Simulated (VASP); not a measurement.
Input of a VASP 6.6.1 run:

Contents of INCAR:

```
SYSTEM = Cr
PREC     = Accurate       ! precision mode
ENCUT    = 520            ! plane-wave cutoff, eV
EDIFF    = 1E-6           ! SCF threshold, eV
ISMEAR   = 0              ! smearing method
SIGMA    = 0.1            ! smearing width, eV
LREAL    = .FALSE.        ! projectors in reciprocal space
LASPH    = .TRUE.         ! aspherical terms in the spheres
NELM     = 80             ! most SCF steps
ALGO     = Normal         ! electronic algorithm
ISIF     = 2              ! what is computed and relaxed
LWAVE    = .FALSE.        ! write WAVECAR
LCHARG   = .FALSE.        ! write CHGCAR
GGA      = PS             ! functional
NBANDS   = 19             ! bands
```

The input KPOINTS:

```
Automatic mesh
0
G
  18 18 10
  0 0 0
```

File POSCAR:

```
Cr
1.0
    2.4991718030      0.0000000000      0.0000000000
   -1.2495859015      2.1643462698      0.0000000000
    0.0000000000      0.0000000000      4.5005581059
Cr
2
Direct
    0.3333333333      0.6666666667      0.2500000000
    0.6666666667      0.3333333333      0.7500000000
```

Potentials or basis: VASP PAW PBE potentials, release 64 (Cr_pv).

Run with:

```console
$ cat potpaw_PBE.64/Cr_pv/POTCAR > POTCAR
$ mpirun -np 1 vasp_std > vasp.out
```

(1) What does it give for the band gap on the k mesh?

(2) What does it give for the pressure?

## Answers

(1) zero (bands 12 and 13 overlap by 1.22 eV).

(2) -13.6 GPa.

Caveat: the cell stands under tension; the PAW data sets were made with another functional, which shifts forces and pressure a little; the run has no spin polarisation.

Time and hardware: the PBEsol single point behind this (2 atoms in its input) needed 2.5 min on one MPI rank of Intel Xeon 8259CL. The host was shared, so the time is rough.
